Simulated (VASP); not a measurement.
# MgO (Fm-3m) in VASP: single point with r2SCAN

Aim: the single point of MgO with r2SCAN.

All numbers are computed with VASP 6.6.1; they aren't measurements. Logs are shortened: lines on timing, memory, paths and dates and some standing lists are left out, and cuts for length are marked.

### 1 The cell of the first run

Symmetry: Fm-3m, No. 225, cubic system. The conventional cell has a = 4.208 Å, b = 4.208 Å, c = 4.208 Å, α = 90.00°, β = 90.00°, γ = 90.00°. Mg (site symmetry m-3m) has 6 O at 2.10 Å within 2.8 Å. Within 2.8 Å of O (site symmetry m-3m) lie 6 Mg at 2.10 Å.

### 2 Single point, r2SCAN

POSCAR reads:

```
MgO
1.0
    0.0000000000      2.1037661545      2.1037661545
    2.1037661545      0.0000000000      2.1037661545
    2.1037661545      2.1037661545      0.0000000000
Mg O
1 1
Direct
    0.0000000000      0.0000000000      0.0000000000
    0.5000000000      0.5000000000      0.5000000000
```

INCAR.step1 reads:

```
SYSTEM = MgO
PREC = Accurate
ENCUT = 660
ISMEAR = 0
SIGMA = 0.02
LREAL = .False.
LASPH = .True.
NELM = 120
NBANDS = 11
GGA = PE
ALGO = Normal
EDIFF = 1E-5
LWAVE = .True.
LCHARG = .False.
GGA_COMPAT = .False.
```

INCAR.step2 reads:

```
SYSTEM = MgO
PREC = Accurate
ENCUT = 660
EDIFF = 1E-6
ISMEAR = 0
SIGMA = 0.02
LREAL = .False.
LASPH = .True.
NELM = 120
ALGO = Normal
ISIF = 2
LWAVE = .False.
LCHARG = .False.
METAGGA = R2SCAN
LMIXTAU = .True.
NBANDS = 11
ISTART = 1
GGA_COMPAT = .False.
```

KPOINTS reads:

```
regular mesh
0
Gamma
  8 8 8
  0 0 0
```

Potentials or basis: VASP PAW PBE potentials, release 64 (Mg, O).

On the command line:

```sh
> cat potpaw_PBE.64/Mg/POTCAR potpaw_PBE.64/O/POTCAR > POTCAR
> cp INCAR.step1 INCAR
> mpirun -np 1 vasp_std > vasp.out
> cp INCAR.step2 INCAR
> mpirun -np 1 vasp_std > vasp.out
```

OUTCAR:

```text
SYSTEM = MgO
   PREC = Accurate
   ENCUT = 660
   EDIFF = 1E-6
   ISMEAR = 0
   LREAL = .False.
   LASPH = .True.
   NELM = 120
   ISIF = 2
   METAGGA = R2SCAN
   ISTART = 1

 ion  position               nearest neighbor table
   1  0.000  0.000  0.000-   2 2.10   2 2.10   2 2.10   2 2.10   2 2.10   2 2.10
   2  0.500  0.500  0.500-   1 2.10   1 2.10   1 2.10   1 2.10   1 2.10   1 2.10

  LATTYP: Found a face centered cubic cell.
 ALAT       =     4.2075323090

  Lattice vectors:

 A1 = (   0.0000000000,   2.1037661545,   2.1037661545)
 A2 = (   2.1037661545,   0.0000000000,   2.1037661545)
 A3 = (   2.1037661545,   2.1037661545,   0.0000000000)

Analysis of symmetry for initial positions (statically):
=====================================================================
 Subroutine PRICEL returns:
 Original cell was already a primitive cell.

 Routine SETGRP: Setting up the symmetry group for a
 face centered cubic supercell.

 Subroutine GETGRP returns: Found 48 space group operations
 (whereof 48 operations were pure point group operations)
 out of a pool of 48 trial point group operations.

The static configuration has the point symmetry O_h .

Analysis of symmetry for dynamics (positions and initial velocities):
=====================================================================
 Subroutine PRICEL returns:
 Original cell was already a primitive cell.

 Routine SETGRP: Setting up the symmetry group for a
 face centered cubic supercell.

 Subroutine GETGRP returns: Found 48 space group operations
 (whereof 48 operations were pure point group operations)
 out of a pool of 48 trial point group operations.

The dynamic configuration has the point symmetry O_h .

 Subroutine INISYM returns: Found 48 space group operations
 (whereof 48 operations are pure point group operations),
 and found     1 'primitive' translations

----------------------------------------------------------------------------------------

                                     Primitive cell

  volume of cell :      18.6218

  direct lattice vectors                    reciprocal lattice vectors
     0.000000000  2.103766155  2.103766155    -0.237669001  0.237669001  0.237669001
     2.103766155  0.000000000  2.103766155     0.237669001 -0.237669001  0.237669001
     2.103766155  2.103766155  0.000000000     0.237669001  0.237669001 -0.237669001

  length of vectors
     2.975174628  2.975174628  2.975174628     0.411654785  0.411654785  0.411654785

  position of ions in fractional coordinates (direct lattice)
     0.000000000  0.000000000  0.000000000
     0.500000000  0.500000000  0.500000000

  ion indices of the primitive-cell ions
   primitive index   ion index
                 1           1
                 2           2

----------------------------------------------------------------------------------------

 KPOINTS: regular mesh

Automatic generation of k-mesh.
 Grid dimensions read from file:
 generate k-points for:    8    8    8

 Generating k-lattice:

  Cartesian coordinates                     Fractional coordinates (reciprocal lattice)
    -0.029708625  0.029708625  0.029708625     0.125000000  0.000000000  0.000000000
     0.029708625 -0.029708625  0.029708625     0.000000000  0.125000000  0.000000000
     0.029708625  0.029708625 -0.029708625     0.000000000  0.000000000  0.125000000

  Length of vectors
     0.051456848  0.051456848  0.051456848

  Shift w.r.t. Gamma in fractional coordinates (k-lattice)
     0.000000000  0.000000000  0.000000000

 Subroutine IBZKPT returns following result:
 ===========================================

 Found     29 irreducible k-points:

 Following reciprocal coordinates:
            Coordinates               Weight
  0.000000  0.000000  0.000000      1.000000
  0.125000  0.000000  0.000000      8.000000
  0.250000  0.000000  0.000000      8.000000
  0.375000  0.000000  0.000000      8.000000
  0.500000  0.000000  0.000000      4.000000
  0.125000  0.125000  0.000000      6.000000
[... 16 lines left out ...]
  0.500000  0.250000  0.125000     48.000000
 -0.375000  0.250000  0.125000     24.000000
 [... further k-points ...]
   k-points           NKPTS =     29   k-points in BZ     NKDIM =     29   number of bands    NBANDS=     11
   number of dos      NEDOS =    301   number of ions     NIONS =      2
   total plane-waves  NPLWV =  21952
   dimension x,y,z NGX =    28 NGY =   28 NGZ =   28
   dimension x,y,z NGXF=    56 NGYF=   56 NGZF=   56
   ions per type =               1   1
   NGX,Y,Z   is equivalent  to a cutoff of  15.65, 15.65, 15.65 a.u.
   NGXF,Y,Z  is equivalent  to a cutoff of  31.29, 31.29, 31.29 a.u.
 SYSTEM =  MgO
   PREC   = accura    normal or accurate (medium, high low for compatibility)
   ISTART =      1    job   : 0-new  1-cont  2-samecut
   ICHARG =      0    charge: 1-file 2-atom 10-const
   ISPIN  =      1    spin polarized calculation?
   LNONCOLLINEAR =      F non collinear calculations
   LSORBIT =      F    spin-orbit coupling
   LASPH  =      T    aspherical Exc in radial PAW
   ENCUT  =  660.0 eV  48.51 Ry    6.96 a.u.   6.23  6.23  6.23*2*pi/ulx,y,z
   NELM   =    120;   NELMIN=  2; NELMDL=  0     # of ELM steps
   EDIFF  = 0.1E-05   stopping-criterion for ELM
   LREAL  =      F    real-space projection
   EDIFFG = 0.1E-04   stopping-criterion for IOM
   NSW    =      0    number of steps for IOM
   IBRION =     -1    ionic relax: 0-MD 1-quasi-New 2-CG
   NFREE  =      0    steps in history (QN), initial steepest desc. (CG)
   ISIF   =      2    stress and relaxation
   ISYM   =      2    0-nonsym 1-usesym 2-fastsym
   POTIM  = 0.5000    time-step for ionic-motion
   TEBEG  =    0.0;   TEEND  =   0.0 temperature during run
   PSTRESS=    0.0 pullay stress
   NELECT =       8.0000    total number of electrons
   NUPDOWN=      -1.0000    fix difference up-down
   EMIN   =  10.00;   EMAX   =-10.00  energy-range for DOS
   EFERMI =   0.00;   METHOD = LEGACY
   ISMEAR =     0;   SIGMA  =   0.02  broadening in eV -4-tet -1-fermi 0-gaus
   EFERMI_NEDOS =   21; number of points for ismear=-14 and -15
   IALGO  =     38    algorithm
   IMIX   =      4    mixing-type and parameters
     AMIX     =   0.40;   BMIX     =  1.00
     AMIX_MAG =   1.60;   BMIX_MAG =  1.00
  volume/ion in A,a.u.               =       9.31        62.83
  Fermi-wavevector in a.u.,A,eV,Ry     =   1.235276  2.334333 20.761225  1.525907
  Thomas-Fermi vector in A             =   2.369932
   LORBIT       =      0    0 simple, 1 ext, 2 COOP (PROOUT), +10 PAW based schemes
   METAGGA = R2SCAN    functional components
   LHFCALC =     F    Hartree Fock is set to
   AEXX    =    0.0000 exact exchange contribution
   IVDW    =     0    specifies the selected vdW correction
   LEPSILON=     F    determine dielectric tensor
   LRPA    =     F    only Hartree local field effects (RPA)
 non-spin polarized calculation
 Gauss-broadening in eV      SIGMA  =   0.02
  energy-cutoff  :      660.00
  volume of cell :       18.62
 maximum number of plane-waves:       730
 NGX is ok and might be reduce to    28

 number of electron       7.9999999 magnetization

 Free energy of the ion-electron system (eV)
  ---------------------------------------------------
  ext. energy  EPLUGINS =         0.00000000
  ---------------------------------------------------
  free energy    TOTEN  =       -16.16716280 eV

  energy without entropy =      -16.16716280  energy(sigma->0) =      -16.16716280

 E-fermi :   3.0122     XC(G=0): -11.6087

 val. band max:        2.7963670579   @ k =   0.0000   0.0000   0.0000
 cond. band min:       8.4379917408   @ k =   0.0000   0.0000   0.0000
 fundamental gap:      5.6416246830
 Fermi energy:         3.0121773161

 k-point     1 :       0.0000    0.0000    0.0000
  band No.  band energies     occupation
      1     -15.4180      2.00000
      2       2.7964      2.00000
      3       2.7964      2.00000
      4       2.7964      2.00000
      5       8.4380      0.00000
      6      19.6549      0.00000
      7      19.6549      0.00000
      8      19.6549      0.00000
      9      23.8115      0.00000
     10      25.5807      0.00000
     11      25.5807      0.00000

 k-point     2 :       0.1250    0.0000    0.0000
  band No.  band energies     occupation
      1     -15.2569      2.00000
      2       1.8696      2.00000
      3       2.6900      2.00000
      4       2.6900      2.00000
      5       9.3384      0.00000
      6      17.9817      0.00000
      7      20.0348      0.00000
      8      20.0348      0.00000
      9      24.6256      0.00000
     10      24.6256      0.00000
     11      26.0552      0.00000

 k-point     3 :       0.2500    0.0000    0.0000
  band No.  band energies     occupation
      1     -14.8403      2.00000
      2       0.1554      2.00000
      3       2.4445      2.00000
      4       2.4445      2.00000
      5      10.8162      0.00000
      6      16.4554      0.00000
      7      20.5774      0.00000
      8      20.5774      0.00000
      9      24.2395      0.00000
     10      24.2395      0.00000
     11      26.3312      0.00000
[... 267 lines left out ...]
 k-point    23 :       0.5000    0.2500    0.1250
  band No.  band energies     occupation
      1     -14.1779      2.00000
      2      -0.9138      2.00000
      3       1.0567      2.00000
      4       1.9082      2.00000
      5      13.2910      0.00000
      6      15.5321      0.00000
      7      17.9200      0.00000
      8      21.2051      0.00000
      9      23.7726      0.00000
     10      26.6424      0.00000
     11      30.4240      0.00000

 k-point    24 :      -0.3750    0.2500    0.1250
  band No.  band energies     occupation
      1     -14.0163      2.00000
      2      -1.2112      2.00000
      3       0.8488      2.00000
      4       1.7867      2.00000
      5      13.4498      0.00000
      6      16.1646      0.00000
      7      17.4804      0.00000
      8      20.9445      0.00000
      9      24.6109      0.00000
     10      26.3401      0.00000
     11      30.5693      0.00000

 [... further k-points ...]

------------------------ aborting loop because EDIFF is reached ----------------------------------------

  FORCE on cell =-STRESS in cart. coord.  units (eV):
  Direction    XX          YY          ZZ          XY          YZ          ZX
  --------------------------------------------------------------------------------------
  -------------------------------------------------------------------------------------
  Total       -0.2108807     -0.2108807     -0.2108807     -0.0000000     -0.0000000     -0.0000000
  in kB      -18.1436688    -18.1436688    -18.1436688     -0.0000000     -0.0000000     -0.0000000
  external PRESSURE =     -18.1436688 kB  Pullay stress =       0.0000000 kB

 VOLUME and BASIS-vectors are now :
 -----------------------------------------------------------------------------
  energy-cutoff  :      660.00
  volume of cell :       18.62
      direct lattice vectors                 reciprocal lattice vectors
     0.000000000  2.103766155  2.103766155    -0.237669001  0.237669001  0.237669001
     2.103766155  0.000000000  2.103766155     0.237669001 -0.237669001  0.237669001
     2.103766155  2.103766155  0.000000000     0.237669001  0.237669001 -0.237669001

 POSITION                                       TOTAL-FORCE (eV/Angst)
 -----------------------------------------------------------------------------------
      0.00000      0.00000      0.00000        -0.000000      0.000000     -0.000000
      2.10377      2.10377      2.10377         0.000000     -0.000000      0.000000
 -----------------------------------------------------------------------------------
    total drift:                                0.000000      0.000000      0.000000

  FREE ENERGIE OF THE ION-ELECTRON SYSTEM (eV)
  ---------------------------------------------------
  free  energy   TOTEN  =       -16.1671628043 eV

  energy  without entropy=      -16.1671628043  energy(sigma->0) =      -16.16716280
```

Wall time 34 s (1 thread of Intel Xeon 8481C, shared host); peak memory 0.17 GiB.

What came out:

- Free energy: -16.1672 eV
- Pressure: -1.8 GPa
- Band gap on the k mesh: 5.64 eV

Caveat: the PAW data sets were made with another functional, which shifts forces and pressure a little. r2SCAN opens gaps a little over a GGA but as a rule still falls short of measured ones.
